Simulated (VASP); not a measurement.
Here is a VASP 6.6.1 calculation.

The input INCAR:

```
ALGO = Normal
EDIFF = 1E-6
ENCUT = 520
GGA = PS
ISIF = 2
ISMEAR = -1
LASPH = True
LCHARG = False
LREAL = False
LWAVE = False
NBANDS = 11
NELM = 80
PREC = Accurate
SIGMA = 0.1
```

Contents of KPOINTS:

```
k-points
0
Gamma
  15 15 15
```

The input POSCAR:

```
Ni
1.0
    2.2868679032      0.0000000000      0.0000000000
    0.0000000000      2.2868679032      0.0000000000
    0.0000000000      0.0000000000      2.2868679032
Ni
1
Direct
    0.0000000000      0.0000000000      0.0000000000
```

Potentials or basis: VASP PAW PBE potentials, release 64 (Ni).

Run with:

```console
$ cat potpaw_PBE.64/Ni/POTCAR > POTCAR
$ mpirun -np 1 vasp_std > vasp.out
```

(1) Predict the pressure.

(2) What does it give for the band gap on the k mesh?

Results:

(1) -0.1 GPa.

(2) zero (band 5 reaches 8.67 eV, above the bottom of band 6 at 7.43 eV).

Caveat: the PAW data sets were made with another functional, which shifts forces and pressure a little; the run has no spin polarisation.

The PBEsol single point behind this needed 7.7 s (wall time) on one MPI rank of Intel Xeon 6975P-C. The host was shared with other jobs.
